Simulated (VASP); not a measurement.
# Al18H in VASP: notebook

The runs below take Al18H through single point, with PBEsol.

All numbers are computed with VASP 6.6.1; they aren't measurements. Logs are shortened: lines on timing, memory, paths and dates and some standing lists are left out, and cuts for length are marked.

## 1. The cell of the first run

The cell holds a slab with vacuum, 19 atoms: a = 5.728 Å, b = 8.591 Å, c = 17.677 Å, α = 90.00°, β = 90.00°, γ = 60.00°.

## 2. Single point, PBEsol

The input, INCAR:

```
SYSTEM = Al18H
PREC = Accurate
ENCUT = 520
EDIFF = 1E-6
ISMEAR = -1
SIGMA = 0.1
LREAL = Auto
LASPH = .TRUE.
NELM = 60
ALGO = Normal
ISIF = 2
LWAVE = .FALSE.
LCHARG = .FALSE.
GGA = PS
NBANDS = 42
```

The input, KPOINTS:

```
Automatic mesh
0
G
  3 2 1
  0 0 0
```

The input, POSCAR:

```
Al18H
1.0
    5.7275650000      0.0000000000      0.0000000000
    4.2956740000      7.4403250000      0.0000000000
    0.0000000000      0.0000000000     17.6765370000
Al H
18 1
Direct
    0.1666665958      0.1111111410      0.0565722234
    0.6666666831      0.1111111410      0.0565722234
    0.1666667458      0.4444444295      0.0565722234
    0.6666666585      0.4444444295      0.0565722234
    0.1666666204      0.7777778524      0.0565722234
    0.6666667077      0.7777778524      0.0565722234
   -0.1632697883      0.2174914402      0.1878744123
    0.3367241870      0.2180622486      0.1876003767
   -0.1634494383      0.5517349041      0.1864443245
    0.3342586841      0.5528458770      0.1877119370
   -0.1670835639      0.8880117468      0.1880101289
    0.3354267031      0.8872416191      0.1876190455
   -0.0060816612      0.0083710053      0.3189037536
    0.4953874592      0.0038029253      0.3207911708
   -0.0020566757      0.3365115099      0.3198013276
    0.4993754356      0.3319103668      0.3196311585
   -0.0184621809      0.6726987060      0.3174112101
    0.5073025796      0.6705104952      0.3174409105
    0.2923097227      0.6072746822      0.3688757023
```

Potentials or basis: VASP PAW PBE potentials, release 64 (Al, H).

Started as:

```bash
$ cat potpaw_PBE.64/Al/POTCAR potpaw_PBE.64/H/POTCAR > POTCAR
$ mpirun -np 1 vasp_std > vasp.out
```

OUTCAR:

```text
SYSTEM = Al18H
   PREC = Accurate
   ENCUT = 520
   EDIFF = 1E-6
   ISMEAR = -1
   LREAL = Auto
   LASPH = .TRUE.
   NELM = 60
   ISIF = 2
   GGA = PS

 ion  position               nearest neighbor table
   1  0.167  0.111  0.057-   8 2.84   7 2.84  12 2.85   2 2.86   4 2.86   5 2.86   3 2.86   6 2.86
                             2 2.86
   2  0.667  0.111  0.057-   8 2.84   7 2.84  11 2.86   1 2.86   4 2.86   3 2.86   5 2.86   6 2.86
                             1 2.86
   3  0.167  0.444  0.057-   9 2.82  10 2.84   4 2.86   2 2.86   1 2.86   5 2.86   6 2.86   4 2.86
                             8 2.86
   4  0.667  0.444  0.057-   9 2.82  10 2.84   3 2.86   2 2.86   1 2.86   5 2.86   3 2.86   6 2.86
                             7 2.87
   5  0.167  0.778  0.057-  12 2.84  11 2.85  10 2.86   6 2.86   2 2.86   1 2.86   3 2.86   4 2.86
                             6 2.86
   6  0.667  0.778  0.057-  12 2.84   9 2.85  11 2.85   5 2.86   2 2.86   1 2.86   3 2.86   5 2.86
                             4 2.86
   7  0.837  0.217  0.188-  13 2.79   2 2.84   1 2.84  11 2.84  12 2.85   8 2.86   8 2.87  16 2.87
                             4 2.87   9 2.87  15 2.88  10 2.88
   8  0.337  0.218  0.188-   2 2.84   1 2.84  11 2.84  14 2.84  12 2.85  16 2.86   7 2.86   3 2.86
                             9 2.87   7 2.87  10 2.87  15 2.88
   9  0.837  0.552  0.186-   3 2.82   4 2.82  17 2.83  18 2.83   6 2.85  15 2.85  10 2.86   8 2.87
[... 4 lines left out ...]
                            12 2.87  10 2.88   9 2.88  14 2.88
  12  0.335  0.887  0.188-  18 2.81   6 2.84   5 2.84   8 2.85   7 2.85  11 2.85   1 2.85  13 2.87
                            11 2.87  10 2.88   9 2.88  14 2.88
  13  0.994  0.008  0.319-   7 2.79  16 2.81  15 2.83  14 2.85  11 2.87  12 2.87  14 2.88  17 2.92
                            18 2.92
  14  0.495  0.004  0.321-  17 2.82  16 2.83  18 2.83   8 2.84  13 2.85  15 2.85  13 2.88  12 2.88
                            11 2.88
  15  0.998  0.337  0.320-  13 2.83  18 2.84  17 2.84   9 2.85  16 2.85  14 2.85  16 2.88   7 2.88
                             8 2.88
  16  0.499  0.332  0.320-  13 2.81  14 2.83  15 2.85  10 2.85   8 2.86   7 2.87  15 2.88  18 2.93
                            17 2.95
  17  0.982  0.673  0.317-  19 1.82  18 2.73  11 2.79  14 2.82   9 2.83  15 2.84  10 2.88  13 2.92
                            16 2.95  18 3.00
  18  0.507  0.671  0.317-  19 1.82  17 2.73  12 2.81  14 2.83   9 2.83  15 2.84  10 2.87  13 2.92
                            16 2.93  17 3.00
  19  0.292  0.607  0.369-  18 1.82  17 1.82

  LATTYP: Found a simple monoclinic cell.
 ALAT       =     5.7275650000
 B/A-ratio  =     3.0862219809
 C/A-ratio  =     1.3228756151
 COS(beta)  =    -0.1889822093

  Lattice vectors:

 A1 = (   5.7275650000,   0.0000000000,   0.0000000000)
 A2 = (   0.0000000000,   0.0000000000, -17.6765370000)
 A3 = (  -1.4318910000,   7.4403250000,   0.0000000000)

Analysis of symmetry for initial positions (statically):
=====================================================================
 Subroutine PRICEL returns:
 Original cell was already a primitive cell.

 Routine SETGRP: Setting up the symmetry group for a
 simple monoclinic supercell.

 Subroutine GETGRP returns: Found  1 space group operations
 (whereof  1 operations were pure point group operations)
 out of a pool of  4 trial point group operations.

The static configuration has the point symmetry C_1 .

Analysis of symmetry for dynamics (positions and initial velocities):
=====================================================================
 Subroutine PRICEL returns:
 Original cell was already a primitive cell.

 Routine SETGRP: Setting up the symmetry group for a
 simple monoclinic supercell.

 Subroutine GETGRP returns: Found  1 space group operations
 (whereof  1 operations were pure point group operations)
 out of a pool of  4 trial point group operations.

The dynamic configuration has the point symmetry C_1 .

 Subroutine INISYM returns: Found  1 space group operations
 (whereof  1 operations are pure point group operations),
 and found     1 'primitive' translations

----------------------------------------------------------------------------------------

                                     Primitive cell

[... 79 lines left out ...]
|           W WW W  AAAAAA  RRRRR   N  N N  II  N  N N  G  GGG   !            |
|           WW  WW  A    A  R   R   N   NN  II  N   NN  G    G                |
|           W    W  A    A  R    R  N    N  II  N    N   GGGG   !!!           |
|                                                                             |
|     Your reciprocal lattice and k-lattice belong to different lattice       |
|     classes:                                                                |
|                                                                             |
|        The reciprocal lattice is simple monoclinic,                         |
|        whereas your k-lattice is hexagonal.                                 |
|                                                                             |
|     Results are often still useful ...                                      |
|                                                                             |
 -----------------------------------------------------------------------------

 Subroutine IBZKPT returns following result:
 ===========================================

 Found      4 irreducible k-points:

 Following reciprocal coordinates:
            Coordinates               Weight
  0.000000  0.000000  0.000000      1.000000
  0.333333  0.000000  0.000000      2.000000
  0.000000  0.500000  0.000000      1.000000
  0.333333  0.500000  0.000000      2.000000
   k-points           NKPTS =      4   k-points in BZ     NKDIM =      4   number of bands    NBANDS=     42
   number of dos      NEDOS =    301   number of ions     NIONS =     19
   total plane-waves  NPLWV = 430080
   dimension x,y,z NGX =    48 NGY =   64 NGZ =  140
   dimension x,y,z NGXF=    96 NGYF=  128 NGZF=  280
   ions per type =              18   1
   NGX,Y,Z   is equivalent  to a cutoff of  13.93, 12.38, 13.17 a.u.
   NGXF,Y,Z  is equivalent  to a cutoff of  27.86, 24.77, 26.33 a.u.
 SYSTEM =  Al18H
   PREC   = accura    normal or accurate (medium, high low for compatibility)
   ISTART =      0    job   : 0-new  1-cont  2-samecut
   ICHARG =      2    charge: 1-file 2-atom 10-const
   ISPIN  =      1    spin polarized calculation?
   LNONCOLLINEAR =      F non collinear calculations
   LSORBIT =      F    spin-orbit coupling
   LASPH  =      T    aspherical Exc in radial PAW
   ENCUT  =  520.0 eV  38.22 Ry    6.18 a.u.  10.65 15.97 32.87*2*pi/ulx,y,z
   NELM   =     60;   NELMIN=  2; NELMDL= -5     # of ELM steps
   EDIFF  = 0.1E-05   stopping-criterion for ELM
   LREAL  =      T    real-space projection
   EDIFFG = 0.1E-04   stopping-criterion for IOM
   NSW    =      0    number of steps for IOM
   IBRION =     -1    ionic relax: 0-MD 1-quasi-New 2-CG
   NFREE  =      0    steps in history (QN), initial steepest desc. (CG)
   ISIF   =      2    stress and relaxation
   ISYM   =      2    0-nonsym 1-usesym 2-fastsym
   POTIM  = 0.5000    time-step for ionic-motion
   TEBEG  =    0.0;   TEEND  =   0.0 temperature during run
   PSTRESS=    0.0 pullay stress
   NELECT =      55.0000    total number of electrons
   NUPDOWN=      -1.0000    fix difference up-down
   EMIN   =  10.00;   EMAX   =-10.00  energy-range for DOS
   EFERMI =   0.00;   METHOD = LEGACY
   ISMEAR =    -1;   SIGMA  =   0.10  broadening in eV -4-tet -1-fermi 0-gaus
   EFERMI_NEDOS =   21; number of points for ismear=-14 and -15
   IALGO  =     38    algorithm
   IMIX   =      4    mixing-type and parameters
     AMIX     =   0.40;   BMIX     =  1.00
     AMIX_MAG =   1.60;   BMIX_MAG =  1.00
  volume/ion in A,a.u.               =      39.65       267.55
  Fermi-wavevector in a.u.,A,eV,Ry     =   0.684241  1.293029  6.370061  0.468186
  Thomas-Fermi vector in A             =   1.763838
   LORBIT       =      0    0 simple, 1 ext, 2 COOP (PROOUT), +10 PAW based schemes
   GGA     = PS    functional components
   LHFCALC =     F    Hartree Fock is set to
   AEXX    =    0.0000 exact exchange contribution
   IVDW    =     0    specifies the selected vdW correction
   LEPSILON=     F    determine dielectric tensor
   LRPA    =     F    only Hartree local field effects (RPA)
 non-spin polarized calculation
  energy-cutoff  :      520.00
  volume of cell :      753.28
 maximum number of plane-waves:     20332
 NGX is ok and might be reduce to    42

 number of electron      55.0000000 magnetization

 Free energy of the ion-electron system (eV)
  ---------------------------------------------------
  ext. energy  EPLUGINS =         0.00000000
  ---------------------------------------------------
  free energy    TOTEN  =       -72.20464965 eV

  energy without entropy =      -71.84368837  energy(sigma->0) =      -72.02416901

 E-fermi :   0.5767     XC(G=0):  -5.0490

 val. band max:        0.4753122806   @ k =   0.0000   0.5000   0.0000
 cond. band min:       0.5880376107   @ k =   0.0000   0.5000   0.0000
 fundamental gap:      0.1127253302
 Fermi energy:         0.5766681944

 k-point     1 :       0.0000    0.0000    0.0000
  band No.  band energies     occupation
      1      -9.7896      2.00000
      2      -8.1955      2.00000
      3      -7.2293      2.00000
      4      -7.0894      2.00000
      5      -6.1422      2.00000
      6      -5.4011      2.00000
[... 157 lines left out ...]
     38       3.0905      0.00000
     39       3.1210      0.00000
 [bands above 39 left out]

------------------------ aborting loop because EDIFF is reached ----------------------------------------

  FORCE on cell =-STRESS in cart. coord.  units (eV):
  Direction    XX          YY          ZZ          XY          YZ          ZX
  --------------------------------------------------------------------------------------
  -------------------------------------------------------------------------------------
  Total       -8.1613421     -7.4189487      0.1207327     -0.0790641     -0.0043806      0.0363273
  in kB      -17.3585339    -15.7795215      0.2567890     -0.1681631     -0.0093172      0.0772652
  external PRESSURE =     -10.9604222 kB  Pullay stress =       0.0000000 kB

 VOLUME and BASIS-vectors are now :
 -----------------------------------------------------------------------------
  energy-cutoff  :      520.00
  volume of cell :      753.28
      direct lattice vectors                 reciprocal lattice vectors
     5.727565000  0.000000000  0.000000000     0.174594265 -0.100802054  0.000000000
     4.295674000  7.440325000  0.000000000     0.000000000  0.134402731  0.000000000
     0.000000000  0.000000000 17.676537000     0.000000000  0.000000000  0.056572167

 POSITION                                       TOTAL-FORCE (eV/Angst)
 -----------------------------------------------------------------------------------
      1.43189      0.82670      1.00000         0.071507     -0.005448     -0.071514
      4.29567      0.82670      1.00000        -0.068054      0.008584     -0.022894
      2.86378      3.30681      1.00000         0.066830     -0.063278      0.008043
      5.72757      3.30681      1.00000        -0.071838      0.035024     -0.008564
      4.29567      5.78692      1.00000         0.081466     -0.028445      0.077974
      7.15946      5.78692      1.00000        -0.082744      0.058172      0.000243
[... 11 lines left out ...]
      5.78590      4.98882      5.61126         0.008066     -0.007170      0.009976
      4.28288      4.51832      6.52045        -0.002763      0.006100      0.003740
 -----------------------------------------------------------------------------------
    total drift:                               -0.006800     -0.000996      0.002967

  FREE ENERGIE OF THE ION-ELECTRON SYSTEM (eV)
  ---------------------------------------------------
  free  energy   TOTEN  =       -72.2046496534 eV

  energy  without entropy=      -71.8436883680  energy(sigma->0) =      -72.02416901
```

Run time: 4.4 min. Hardware: 1 thread of Intel Xeon Platinum 8375C at 2.90GHz (Ice Lake), shared host; peak memory 0.79 GiB.

What came out:

```yaml
Free_energy: -72.2046 eV
Largest_force: 0.116 eV/Å
Band_gap_on_the_k_mesh: zero (an odd number of electrons rules out a gap without spin polarisation)
```

Forces in eV/Å, atoms in the order of the input:
```
Al   0.072 -0.005 -0.072
Al  -0.068  0.009 -0.023
Al   0.067 -0.063  0.008
Al  -0.072  0.035 -0.009
Al   0.081 -0.028  0.078
Al  -0.083  0.058  0.000
Al  -0.001  0.001 -0.009
Al  -0.004  0.004 -0.001
Al   0.001 -0.003 -0.004
Al   0.002 -0.001 -0.003
Al   0.002 -0.002 -0.006
Al   0.001 -0.002  0.002
Al  -0.004 -0.002  0.007
Al   0.000  0.002  0.007
Al  -0.014  0.003  0.004
Al   0.004 -0.011 -0.001
Al   0.011  0.007  0.007
Al   0.008 -0.007  0.010
H   -0.003  0.006  0.004
```

Caveat: the k points lie up to 0.42 Å⁻¹ apart, too coarse for converged energies and pressures of a metal; there is no dipole correction, which matters where the two faces differ; the PAW data sets were made with another functional, which shifts forces and pressure a little.

(Continued in part 2 of 2.)

The gap in the log of VASP goes by the Fermi energy; the results here count the filled bands.